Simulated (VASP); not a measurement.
## Sr3Ag: single point with PBE

Crystal: Sr3Ag.

```xyz
4
Lattice="5.4909 0.0000 0.0000 0.0000 5.4909 0.0000 0.0000 0.0000 5.4909" Properties=species:S:1:pos:R:3 pbc="T T T"
Sr    0.0000    2.7454    2.7454
Sr    2.7454    0.0000    2.7454
Sr    2.7454    2.7454    0.0000
Ag    0.0000    0.0000    0.0000
```

```yaml
Program: VASP 6.6.1
Task: single point
Functional: PBE
Potentials_or_basis: VASP PAW PBE potentials, release 64 (Sr_sv, Ag)
Cutoff: 500 eV
k_mesh: 4 × 4 × 4
Occupations: gaussian, width 0.1 eV
Spin: no spin polarisation
```

| Item | Value |
| --- | --- |
| Pressure | -0.1 GPa |
| Band gap on the k mesh | zero (an odd number of electrons rules out a gap without spin polarisation) |

Levels at points of the mesh, in eV from the Fermi level:
```
           k point  band 16  band 17  band 18  band 19  band 20  band 21  band 22  band 23  band 24  band 25
(0.00, 0.00, 0.00)    -4.06    -4.06    -4.06    -1.47     0.39     0.39     0.81     0.81     0.81     1.49
(0.50, 0.00, 0.00)    -4.04    -4.04    -2.90    -2.52    -0.27     0.54     0.54     1.04     1.44     1.67
(0.50, 0.50, 0.00)    -4.03    -3.97    -2.23    -1.31    -1.31    -0.83     0.56     1.00     1.29     1.29
(0.50, 0.50, 0.50)    -3.98    -3.98    -2.33    -0.52    -0.52    -0.52     0.29     0.29     0.29     0.55
```

Wall time 35 s on 1 thread of Intel Xeon 8481C, with other jobs on the host, peak memory 0.25 GiB.
